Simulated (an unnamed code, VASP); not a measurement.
**One calculation of F, two programs**

The input INCAR:

```
SYSTEM = F
PREC = Accurate
ENCUT = 600
EDIFF = 1E-7
ISMEAR = -1
SIGMA = 0.05
LREAL = .False.
LASPH = .True.
NELM = 80
ALGO = Normal
ISIF = 3
LWAVE = .False.
LCHARG = .False.
IBRION = 2
NSW = 60
EDIFFG = -0.005
```

File KPOINTS:

```
Automatic mesh
0
Gamma
  17 17 17
  0 0 0
```

POSCAR

```
F
1.0
    0.0000000000      1.8662555784      1.8662555784
    1.8662555784      0.0000000000      1.8662555784
    1.8662555784      1.8662555784      0.0000000000
F
1
Direct
    0.0000000000      0.0000000000      0.0000000000
```

Input for the unnamed code:

```yaml
crystal:
  lattice:
    - [0.0, 1.8662555784, 1.8662555784]
    - [1.8662555784, 0.0, 1.8662555784]
    - [1.8662555784, 1.8662555784, 0.0]
  atoms:
    - { symbol: F, position: [0.0, 0.0, 0.0] }
kpoints:
  mp_grid: { grid: [17, 17, 17] }
scf:
  occupations: { method: fermi_dirac, width: 0.05 }
hamiltonian:
  xc: lda
  pseudopotentials: { kind: paw }
output:
  forces: true
  stress: true
relax:
  f_tol: 0.005
  max_steps: 40
  cell: {}
```

Alike in both runs: task relaxation of cell and atoms; functional LDA; k mesh 17 × 17 × 17; occupations fermi-dirac, width 0.05 eV; no spin polarisation.

|  | VASP | unnamed code |
| --- | --- | --- |
| version | VASP 6.6.1 | unnamed code |
| potentials or method | VASP PAW LDA potentials, release 64 (F) | PAW with the unnamed code's default frozen-core files, scalar-relativistic |
| plane-wave cutoff (eV) | 600 | 420 |
| valence electrons in the cell | 7 | 7 |

```tsv
	VASP	unnamed code	unnamed code less VASP
relaxed volume (Å³/atom)	8.38	8.40	+0.023
relaxed cell length with the largest relative difference (Å)	2.279	2.282	+0.0021
```

LDA's correlation is that of Perdew and Zunger in VASP and of Perdew and Wang (1992) in the unnamed code.

Noted on VASP's run: the volume moved by over 15 %.

Time and hardware:

- unnamed code: 9 s of wall time on 1 thread of an Arm Neoverse V2, started by `dft run input.yaml --threads 1 --pin off --max-ram 2048MiB --backend cpu --events-out ev --progress --plain --runs-dir out`.

Each run was timed once on a host shared with other jobs, which can slow it. The unnamed code's time covers its whole relaxation, of 14 steps. The unnamed code was a development build. These times show the scale of the cost.
